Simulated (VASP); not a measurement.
# NaHF2 (P-1) in VASP: notebook

Runs on NaHF2. Level: PBEsol+D3(BJ). Tasks: single point.

All numbers are computed with VASP 6.6.1; they aren't measurements. Logs are shortened: lines on timing, memory, paths and dates and some standing lists are left out, and cuts for length are marked.

### 1 The cell of the first run

The typed cell holds 4 atoms: a = 5.245 Å, b = 5.335 Å, c = 5.290 Å, α = 40.04°, β = 35.62°, γ = 37.89°.

### 2 Single point, PBEsol+D3(BJ) (engineering shear strain xy -0.1400, normal strain along z +0.0733)

INCAR reads:

```
SYSTEM = NaHF2
PREC = Accurate
ENCUT = 600
EDIFF = 1E-6
ISMEAR = 0
SIGMA = 0.05
LREAL = .False.
LASPH = .True.
NELM = 120
ALGO = Normal
ISIF = 2
LWAVE = .False.
LCHARG = .False.
GGA = PS
IVDW = 12
NBANDS = 19
GGA_COMPAT = .False.
```

KPOINTS reads:

```
regular mesh
0
Gamma
  9 9 9
  0 0 0
```

POSCAR reads:

```
NaHF2
1.0
    1.6446179532      0.8695393768      4.9040734464
   -1.7831495266      1.1094831004      4.9040734464
    0.1385315734     -1.9790224772      4.9040734464
Na H F
1 1 2
Direct
    0.0000000000      0.0000000000      0.0000000000
    0.5000000000      0.5000000000      0.5000000000
    0.4168825606      0.4168825606      0.4168825606
    0.5831174394      0.5831174394      0.5831174394
```

Potentials or basis: VASP PAW PBE potentials, release 64 (Na_pv, H, F).

Started as:

```bash
cat potpaw_PBE.64/Na_pv/POTCAR potpaw_PBE.64/H/POTCAR potpaw_PBE.64/F/POTCAR > POTCAR
mpirun -np 1 vasp_std > vasp.out
```

OUTCAR:

```text
SYSTEM = NaHF2
   PREC = Accurate
   ENCUT = 600
   EDIFF = 1E-6
   ISMEAR = 0
   LREAL = .False.
   LASPH = .True.
   NELM = 120
   ISIF = 2
   GGA = PS
   IVDW = 12
 IVDW          = 12

 ion  position               nearest neighbor table
   1  0.000  0.000  0.000-   4 2.23   3 2.23   3 2.33   4 2.33
   2  0.500  0.500  0.500-   3 1.22   4 1.22
   3  0.417  0.417  0.417-   2 1.22   1 2.23   1 2.33
   4  0.583  0.583  0.583-   2 1.22   1 2.23   1 2.33

  LATTYP: Found a triclinic cell.
 ALAT       =     3.6375438077
 B/A-ratio  =     1.6361577444
 C/A-ratio  =     2.6999312758
 COS(alpha) =     0.0208588758
 COS(beta)  =     0.4235478730
 COS(gamma) =     0.8838809699

  Lattice vectors:

 A1 = (  -1.9216811000,   3.0885055776,   0.0000000000)
 A2 = (  -0.4155947202,   5.9370674316,   0.0000000000)
 A3 = (  -8.5001529128,  -0.3896519296,  -4.9040734464)

Analysis of symmetry for initial positions (statically):
=====================================================================
 Subroutine PRICEL returns:
 Original cell was already a primitive cell.

 Routine SETGRP: Setting up the symmetry group for a
 triclinic supercell.

 Subroutine GETGRP returns: Found  2 space group operations
 (whereof  2 operations were pure point group operations)
 out of a pool of  2 trial point group operations.

The static configuration has the point symmetry S_2 .

Analysis of symmetry for dynamics (positions and initial velocities):
=====================================================================
 Subroutine PRICEL returns:
 Original cell was already a primitive cell.

 Routine SETGRP: Setting up the symmetry group for a
 triclinic supercell.

 Subroutine GETGRP returns: Found  2 space group operations
 (whereof  2 operations were pure point group operations)
 out of a pool of  2 trial point group operations.

The dynamic configuration has the point symmetry S_2 .

 Subroutine INISYM returns: Found  2 space group operations
 (whereof  2 operations are pure point group operations),
 and found     1 'primitive' translations

----------------------------------------------------------------------------------------

                                     Primitive cell

  volume of cell :      49.6566

  direct lattice vectors                    reciprocal lattice vectors
     1.644617953  0.869539377  4.904073446     0.305020005  0.189784724  0.067970706
    -1.783149527  1.109483100  4.904073446    -0.281323225  0.148740698  0.067970706
     0.138531573 -1.979022477  4.904073446    -0.023696780 -0.338525422  0.067970706

  length of vectors
     5.245074195  5.334839393  5.290147194     0.365616550  0.325402165  0.346093940

  position of ions in fractional coordinates (direct lattice)
     0.000000000  0.000000000  0.000000000
     0.500000000  0.500000000  0.500000000
     0.416882561  0.416882561  0.416882561
     0.583117439  0.583117439  0.583117439

  ion indices of the primitive-cell ions
   primitive index   ion index
                 1           1
                 2           2
                 3           3
                 4           4

----------------------------------------------------------------------------------------

 KPOINTS: regular mesh

Automatic generation of k-mesh.
 Grid dimensions read from file:
 generate k-points for:    9    9    9

 Generating k-lattice:

  Cartesian coordinates                     Fractional coordinates (reciprocal lattice)
     0.033891112  0.021087192  0.007552301     0.111111111 -0.000000000  0.000000000
    -0.031258136  0.016526744  0.007552301    -0.000000000  0.111111111  0.000000000
    -0.002632976 -0.037613936  0.007552301     0.000000000  0.000000000  0.111111111

  Length of vectors
     0.040624061  0.036155796  0.038454882

  Shift w.r.t. Gamma in fractional coordinates (k-lattice)
     0.000000000  0.000000000  0.000000000

 Subroutine IBZKPT returns following result:
 ===========================================

 Found    365 irreducible k-points:

 Following reciprocal coordinates:
            Coordinates               Weight
  0.000000  0.000000  0.000000      1.000000
  0.111111 -0.000000 -0.000000      2.000000
  0.222222  0.000000 -0.000000      2.000000
  0.333333 -0.000000 -0.000000      2.000000
  0.444444  0.000000 -0.000000      2.000000
  0.000000  0.111111 -0.000000      2.000000
[... 16 lines left out ...]
 -0.111111  0.222222  0.000000      2.000000
  0.000000  0.333333 -0.000000      2.000000
 [... further k-points ...]
   k-points           NKPTS =    365   k-points in BZ     NKDIM =    365   number of bands    NBANDS=     19
   number of dos      NEDOS =    301   number of ions     NIONS =      4
   total plane-waves  NPLWV =  84672
   dimension x,y,z NGX =    42 NGY =   48 NGZ =   42
   dimension x,y,z NGXF=    84 NGYF=   96 NGZF=   84
   ions per type =               1   1   2
   NGX,Y,Z   is equivalent  to a cutoff of  13.31, 14.96, 13.20 a.u.
   NGXF,Y,Z  is equivalent  to a cutoff of  26.62, 29.92, 26.40 a.u.
 SYSTEM =  NaHF2
   PREC   = accura    normal or accurate (medium, high low for compatibility)
   ISTART =      0    job   : 0-new  1-cont  2-samecut
   ICHARG =      2    charge: 1-file 2-atom 10-const
   ISPIN  =      1    spin polarized calculation?
   LNONCOLLINEAR =      F non collinear calculations
   LSORBIT =      F    spin-orbit coupling
   LASPH  =      T    aspherical Exc in radial PAW
   ENCUT  =  600.0 eV  44.10 Ry    6.64 a.u.  10.48 10.66 10.57*2*pi/ulx,y,z
   NELM   =    120;   NELMIN=  2; NELMDL= -5     # of ELM steps
   EDIFF  = 0.1E-05   stopping-criterion for ELM
   LREAL  =      F    real-space projection
   EDIFFG = 0.1E-04   stopping-criterion for IOM
   NSW    =      0    number of steps for IOM
   IBRION =     -1    ionic relax: 0-MD 1-quasi-New 2-CG
   NFREE  =      0    steps in history (QN), initial steepest desc. (CG)
   ISIF   =      2    stress and relaxation
   ISYM   =      2    0-nonsym 1-usesym 2-fastsym
   POTIM  = 0.5000    time-step for ionic-motion
   TEBEG  =    0.0;   TEEND  =   0.0 temperature during run
   PSTRESS=    0.0 pullay stress
   NELECT =      22.0000    total number of electrons
   NUPDOWN=      -1.0000    fix difference up-down
   EMIN   =  10.00;   EMAX   =-10.00  energy-range for DOS
   EFERMI =   0.00;   METHOD = LEGACY
   ISMEAR =     0;   SIGMA  =   0.05  broadening in eV -4-tet -1-fermi 0-gaus
   EFERMI_NEDOS =   21; number of points for ismear=-14 and -15
   IALGO  =     38    algorithm
   IMIX   =      4    mixing-type and parameters
     AMIX     =   0.40;   BMIX     =  1.00
     AMIX_MAG =   1.60;   BMIX_MAG =  1.00
  volume/ion in A,a.u.               =      12.41        83.77
  Fermi-wavevector in a.u.,A,eV,Ry     =   1.248025  2.358426 21.191987  1.557567
  Thomas-Fermi vector in A             =   2.382131
   LORBIT       =      0    0 simple, 1 ext, 2 COOP (PROOUT), +10 PAW based schemes
   GGA     = PS    functional components
   LHFCALC =     F    Hartree Fock is set to
   AEXX    =    0.0000 exact exchange contribution
   IVDW    =    12    specifies the selected vdW correction
   LEPSILON=     F    determine dielectric tensor
   LRPA    =     F    only Hartree local field effects (RPA)
 non-spin polarized calculation
 Gauss-broadening in eV      SIGMA  =   0.05
  energy-cutoff  :      600.00
  volume of cell :       49.66
 maximum number of plane-waves:      1680
 NGX is ok and might be reduce to    42
   NGX = 21   NGY = 21   NGZ = 21

 number of electron      22.0000002 magnetization

 Free energy of the ion-electron system (eV)
  ---------------------------------------------------
  ext. energy  EPLUGINS =         0.00000000
  ---------------------------------------------------
  free energy    TOTEN  =       -17.50832348 eV

  energy without entropy =      -17.50832348  energy(sigma->0) =      -17.50832348

 E-fermi :  -3.7936     XC(G=0):  -8.0679

 val. band max:       -3.9907731745   @ k =   0.4444   0.4444   0.4444
 cond. band min:       2.4993872296   @ k =   0.0000   0.0000   0.0000
 fundamental gap:      6.4901604040
 Fermi energy:        -3.7935969451

 k-point     1 :       0.0000    0.0000    0.0000
  band No.  band energies     occupation
      1     -24.0442      2.00000
      2     -23.4559      2.00000
      3     -22.5163      2.00000
      4     -22.5038      2.00000
      5     -22.2108      2.00000
      6      -8.5829      2.00000
[... 11 lines left out ...]
     18      16.7972      0.00000
     19      17.2026      0.00000

 k-point     2 :       0.1111   -0.0000   -0.0000
  band No.  band energies     occupation
      1     -24.0470      2.00000
      2     -23.4264      2.00000
      3     -22.5123      2.00000
      4     -22.4993      2.00000
      5     -22.2377      2.00000
      6      -8.5317      2.00000
[... 11 lines left out ...]
     18      15.6828      0.00000
     19      16.9350      0.00000

 k-point     3 :       0.2222    0.0000   -0.0000
  band No.  band energies     occupation
      1     -24.0532      2.00000
      2     -23.3460      2.00000
      3     -22.5197      2.00000
      4     -22.4708      2.00000
      5     -22.3122      2.00000
      6      -8.3997      2.00000
[... 11 lines left out ...]
     18      14.8881      0.00000
     19      15.1074      0.00000

 k-point     4 :       0.3333   -0.0000   -0.0000
  band No.  band energies     occupation
      1     -24.0587      2.00000
      2     -23.2387      2.00000
      3     -22.5298      2.00000
      4     -22.4440      2.00000
      5     -22.4065      2.00000
      6      -8.2447      2.00000
[... 11 lines left out ...]
     18      14.2528      0.00000
     19      14.6100      0.00000

 k-point     5 :       0.4444    0.0000   -0.0000
  band No.  band energies     occupation
      1     -24.0617      2.00000
      2     -23.1518      2.00000
      3     -22.5371      2.00000
      4     -22.5027      2.00000
      5     -22.4083      2.00000
      6      -8.1399      2.00000
[... 11 lines left out ...]
     18      14.1884      0.00000
     19      14.3661      0.00000

 k-point     6 :       0.0000    0.1111   -0.0000
  band No.  band energies     occupation
      1     -24.0568      2.00000
      2     -23.4256      2.00000
      3     -22.5137      2.00000
      4     -22.5015      2.00000
      5     -22.2293      2.00000
      6      -8.5469      2.00000
[... 11 lines left out ...]
     18      16.6415      0.00000
     19      17.0044      0.00000

 k-point     7 :       0.1111    0.1111   -0.0000
  band No.  band energies     occupation
      1     -24.0466      2.00000
      2     -23.4304      2.00000
      3     -22.5185      2.00000
      4     -22.4936      2.00000
      5     -22.2359      2.00000
      6      -8.5224      2.00000
[... 11 lines left out ...]
     18      15.8358      0.00000
     19      16.9980      0.00000

 k-point     8 :       0.2222    0.1111   -0.0000
  band No.  band energies     occupation
      1     -24.0405      2.00000
      2     -23.3846      2.00000
      3     -22.5131      2.00000
      4     -22.4846      2.00000
      5     -22.2856      2.00000
      6      -8.4121      2.00000
[... 256 lines left out ...]
 k-point    20 :      -0.4444    0.2222    0.0000
  band No.  band energies     occupation
      1     -24.0073      2.00000
      2     -23.2875      2.00000
      3     -22.5212      2.00000
      4     -22.4774      2.00000
      5     -22.3673      2.00000
      6      -8.1014      2.00000
[... 11 lines left out ...]
     18      14.5788      0.00000
     19      15.0517      0.00000

 k-point    21 :      -0.3333    0.2222    0.0000
  band No.  band energies     occupation
      1     -24.0321      2.00000
      2     -23.2670      2.00000
      3     -22.5321      2.00000
      4     -22.4285      2.00000
      5     -22.4055      2.00000
      6      -8.1501      2.00000
[... 11 lines left out ...]
     18      13.9649      0.00000
     19      15.3646      0.00000

 k-point    22 :      -0.2222    0.2222   -0.0000
  band No.  band energies     occupation
      1     -24.0648      2.00000
      2     -23.2693      2.00000
      3     -22.5367      2.00000
      4     -22.4459      2.00000
      5     -22.3644      2.00000
      6      -8.2609      2.00000
[... 11 lines left out ...]
     18      13.7740      0.00000
     19      15.8876      0.00000

 k-point    23 :      -0.1111    0.2222    0.0000
  band No.  band energies     occupation
      1     -24.0870      2.00000
      2     -23.2988      2.00000
      3     -22.5224      2.00000
      4     -22.4838      2.00000
      5     -22.3088      2.00000
      6      -8.3800      2.00000
[... 11 lines left out ...]
     18      15.2850      0.00000
     19      16.2554      0.00000

 k-point    24 :       0.0000    0.3333   -0.0000
  band No.  band energies     occupation
      1     -24.1150      2.00000
      2     -23.2480      2.00000
      3     -22.5215      2.00000
      4     -22.5011      2.00000
      5     -22.3177      2.00000
      6      -8.3457      2.00000
[... 11 lines left out ...]
     18      15.5197      0.00000
     19      16.7348      0.00000

 [... further k-points ...]

------------------------ aborting loop because EDIFF is reached ----------------------------------------

 Edisp (eV)   -0.26741

 E8    (eV) :    -0.1595

  FORCE on cell =-STRESS in cart. coord.  units (eV):
  Direction    XX          YY          ZZ          XY          YZ          ZX
  --------------------------------------------------------------------------------------
  -------------------------------------------------------------------------------------
  Total      -0.24864    -0.22099    -4.81099     0.63547    -0.08776    -0.29964
  in kB      -8.02234    -7.13013  -155.22725    20.50345    -2.83168    -9.66805
  external pressure =      -56.79 kB  Pullay stress =        0.00 kB

 VOLUME and BASIS-vectors are now :
 -----------------------------------------------------------------------------
  energy-cutoff  :      600.00
  volume of cell :       49.66
      direct lattice vectors                 reciprocal lattice vectors
     1.644617953  0.869539377  4.904073446     0.305020005  0.189784724  0.067970706
    -1.783149527  1.109483100  4.904073446    -0.281323225  0.148740698  0.067970706
     0.138531573 -1.979022477  4.904073446    -0.023696780 -0.338525422  0.067970706

 POSITION                                       TOTAL-FORCE (eV/Angst)
 -----------------------------------------------------------------------------------
      0.00000      0.00000      0.00000         0.000000      0.000000     -0.000000
      0.00000      0.00000      7.35611         0.000000      0.000000      0.000000
      0.00000      0.00000      6.13327        -0.112901     -0.034092      1.496387
      0.00000      0.00000      8.57895         0.112901      0.034092     -1.496387
 -----------------------------------------------------------------------------------
    total drift:                               -0.000000      0.000000     -0.000000

  FREE ENERGIE OF THE ION-ELECTRON SYSTEM (eV)
  ---------------------------------------------------
  free  energy   TOTEN  =       -17.7757356476 eV

  energy  without entropy=      -17.7757356476  energy(sigma->0) =      -17.77573565
```

It took 18 min on 1 thread of Intel Xeon 8259CL, shared host; peak memory 0.54 GiB.

Results:

```
Free energy                : -17.7757 eV
Pressure                   : -5.7 GPa
Largest force              : 1.501 eV/Å
Band gap on the k mesh     : 6.49 eV (least direct gap 6.66 eV)
Dispersion energy per atom : -0.067 eV
```

Forces in eV/Å, atoms in the order of the input:
```
Na   0.000  0.000  0.000
H    0.000  0.000  0.000
F   -0.113 -0.034  1.496
F    0.113  0.034 -1.496
```

Caveat: the cell differs from its parent crystal (engineering shear strain xy -0.1400, normal strain along z +0.0733); the cell stands under tension; the PAW data sets were made with another functional, which shifts forces and pressure a little; an odd mesh through Γ misses points on the zone boundary, where band edges can lie.

### 3 Single point, PBEsol+D3(BJ) (engineering shear strain xy -0.0933, normal strain along z +0.0733)

INCAR reads:

```
SYSTEM = NaHF2
PREC = Accurate
ENCUT = 600
EDIFF = 1E-6
ISMEAR = 0
SIGMA = 0.05
LREAL = .FALSE.
LASPH = .TRUE.
NELM = 120
ALGO = Normal
ISIF = 2
LWAVE = .FALSE.
LCHARG = .FALSE.
GGA = PS
IVDW = 12
NBANDS = 19
GGA_COMPAT = .FALSE.
```

KPOINTS reads:

```
regular mesh
0
G
  9 9 9
  0 0 0
```

POSCAR reads:

```
NaHF2
1.0
    1.6677230406      0.9095585621      4.9040734464
   -1.7600444392      1.0694639151      4.9040734464
    0.0923213986     -1.9790224772      4.9040734464
Na H F
1 1 2
Direct
    0.0000000000      0.0000000000      0.0000000000
    0.5000000000      0.5000000000      0.5000000000
    0.4168825606      0.4168825606      0.4168825606
    0.5831174394      0.5831174394      0.5831174394
```

Potentials or basis: VASP PAW PBE potentials, release 64 (Na_pv, H, F).

Started as:

```bash
cat potpaw_PBE.64/Na_pv/POTCAR potpaw_PBE.64/H/POTCAR potpaw_PBE.64/F/POTCAR > POTCAR
mpirun -np 1 vasp_std > vasp.out
```

Run time: 17 min. Hardware: 1 thread of Intel Xeon 8259CL, shared host; peak memory 0.53 GiB.

Results (log left out):

```yaml
Free_energy: -17.8000 eV
Pressure: -5.9 GPa
Largest_force: 1.475 eV/Å
Band_gap_on_the_k_mesh: 6.53 eV (least direct gap 6.70 eV)
Dispersion_energy_per_atom: -0.067 eV
```

Forces in eV/Å, atoms in the order of the input:
```
Na   0.000  0.000  0.000
H    0.000  0.000  0.000
F   -0.072 -0.015  1.473
F    0.072  0.015 -1.473
```

Stress tensor (GPa, compression positive):
```
 -1.01   1.35  -0.62
  1.35  -0.97  -0.13
 -0.62  -0.13 -15.65
```

Levels at points of the mesh, in eV from the valence-band top:
| k point | band 7 | band 8 | band 9 | band 10 | band 11 | band 12 | band 13 | band 14 | band 15 | band 16 |
| --- | --- | --- | --- | --- | --- | --- | --- | --- | --- | --- |
| (0.00, 0.00, 0.00) | -0.48 | -0.42 | -0.32 | -0.28 | -0.17 | 6.53 | 12.58 | 13.39 | 15.22 | 18.60 |

Caveat: the cell differs from its parent crystal (engineering shear strain xy -0.0933, normal strain along z +0.0733); the cell stands under tension; the PAW data sets were made with another functional, which shifts forces and pressure a little; an odd mesh through Γ misses points on the zone boundary, where band edges can lie.
